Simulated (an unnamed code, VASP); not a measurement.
**Ga2SbP in VASP and in the unnamed code**

Contents of INCAR:

```
PREC     = Accurate       # precision mode
ENCUT    = 520            # plane-wave cutoff, eV
EDIFF    = 1E-6           # SCF threshold, eV
ISMEAR   = -1             # smearing method
SIGMA    = 0.02           # smearing width, eV
LREAL    = False          # projectors in reciprocal space
LASPH    = True           # aspherical terms in the spheres
NELM     = 60             # most SCF steps
ALGO     = Normal         # electronic algorithm
ISIF     = 2              # what is computed and relaxed
LWAVE    = False          # write WAVECAR
LCHARG   = False          # write CHGCAR
GGA      = PE             # functional
NBANDS   = 26             # bands
```

KPOINTS

```
regular mesh
0
Gamma
  6 6 4
```

The input POSCAR:

```
Ga2SbP
1.0
    4.0926218737      0.0000000000      0.0000000000
    0.0000000000      4.0926218737      0.0000000000
    0.0000000000      0.0000000000      5.8034925800
P Ga Sb
1 2 1
Direct
    0.0000000000      0.0000000000      0.0000000000
    0.0000000000      0.5000000000      0.7759653733
    0.5000000000      0.0000000000      0.2240346267
    0.5000000000      0.5000000000      0.5000000000
```

Input for the unnamed code:

```yaml
crystal:
  lattice:
    - [4.0926218737, 0.0, 0.0]
    - [0.0, 4.0926218737, 0.0]
    - [0.0, 0.0, 5.80349258]
  atoms:
    - { symbol: P, position: [0.0, 0.0, 0.0] }
    - { symbol: Ga, position: [0.0, 0.5, 0.7759653733] }
    - { symbol: Sb, position: [0.5, 0.5, 0.5] }
    - { symbol: Ga, position: [0.5, 0.0, 0.2240346267] }
kpoints:
  mp_grid: { grid: [6, 6, 4] }
  band_path:
    path:
      - [0.0, 0.0, 0.0]
      - [0.0, 0.5, 0.0]
      - [0.5, 0.5, 0.0]
      - [0.0, 0.0, 0.5]
      - [0.0, 0.5, 0.5]
      - [0.5, 0.5, 0.5]
    npoints: 1
hamiltonian:
  xc: pbe
scf:
  occupations: { method: fermi_dirac, width: 0.02 }
  n_extra_bands: 5
output:
  forces: true
  stress: true
  eigenvalues: true
```

Alike in both runs: task single point; functional PBE; k mesh 6 × 6 × 4; occupations fermi-dirac, width 0.02 eV; no spin polarisation.

```csv
,VASP,unnamed code
version,VASP 6.6.1,unnamed code
potentials or method,"VASP PAW PBE potentials, release 64 (P, Ga_d, Sb)","plane waves, PAW"
plane-wave cutoff (eV),520,420
valence electrons in the cell,36,46
```

|  | VASP | unnamed code | unnamed code less VASP |
| --- | --- | --- | --- |
| pressure (GPa) | 2.2 | 2.1 | -0.07 |
| rms of the force components (eV/Å) | 0.028 | 0.025 | -0.0036 |

VASP's potentials hold 36 valence electrons a cell and the unnamed code's 46, so a difference there can come from the potentials and not from the codes.

Spin-orbit coupling is off throughout.

Time and hardware:

- unnamed code: 5 s of wall time on 2 threads of an Arm Neoverse V2, started by `dft run input.yaml --threads 2 --pin off --max-ram 2764MiB --backend cpu --events-out ev --progress --plain --runs-dir out`.

Each run was timed once on a shared host, so it is rough. A time includes anything else that the run computed. The unnamed code was a development build. These times show the scale of the cost.
